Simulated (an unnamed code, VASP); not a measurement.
PbS in VASP and in the unnamed code

```xyz
4
Lattice="2.1073 -6.0701 0.0000 2.1073 6.0701 0.0000 0.0000 0.0000 4.3356" Properties=species:S:1:pos:R:3 pbc="T T T"
Pb    2.1073    4.4851    1.0839
Pb    2.1073   -4.4851    3.2517
S     2.1073    1.7628    1.0839
S     2.1073   -1.7628    3.2517
```

Alike in both runs: task single point; functional r2SCAN; dispersion D3(BJ); k mesh 7 × 7 × 6; occupations fermi-dirac, width 0.05 eV; no spin polarisation.

|  | VASP | unnamed code |
| --- | --- | --- |
| version | VASP 6.6.1 | unnamed code |
| potentials or method | VASP PAW PBE potentials, release 64 (Pb_d, S) | unnamed-code PAW |
| plane-wave cutoff (eV) | 520 | 500 |
| valence electrons in the cell | 40 | 40 |

VASP gave:

```
gap on the k mesh at the Fermi level (eV) : 1.60
least direct gap on the mesh (eV)         : 1.77
pressure (GPa)                            : -3.0
rms of the force components (eV/Å)        : 0.119
```

**Question.** Estimate the unnamed code's values.

**Answer.** gap on the k mesh at the Fermi level (eV): 1.60; least direct gap on the mesh (eV): 1.77; pressure (GPa): -3.0; rms of the force components (eV/Å): 0.123.

VASP's potentials were made for PBE, not for r2SCAN. Atom by atom the forces differ by 0.004 eV/Å (rms over components).

Neither program's run includes spin-orbit coupling. Noted on the unnamed code's run: odd divisions of the mesh miss points on the zone boundary, where band edges often lie, so the gap on the mesh can be too wide.

Cost of the runs:

- unnamed code: 8.8 s of wall time on 2 threads of an Arm Neoverse V2, started by `dft run input.yaml --threads 2 --pin off --max-ram 5120MiB --backend cpu --events-out ev --progress --plain --runs-dir out`.

Each run was timed once on a host shared with other jobs, which can slow it. A run may also have computed things that aren't shown. The unnamed code was a development build. These times show the scale of the cost.
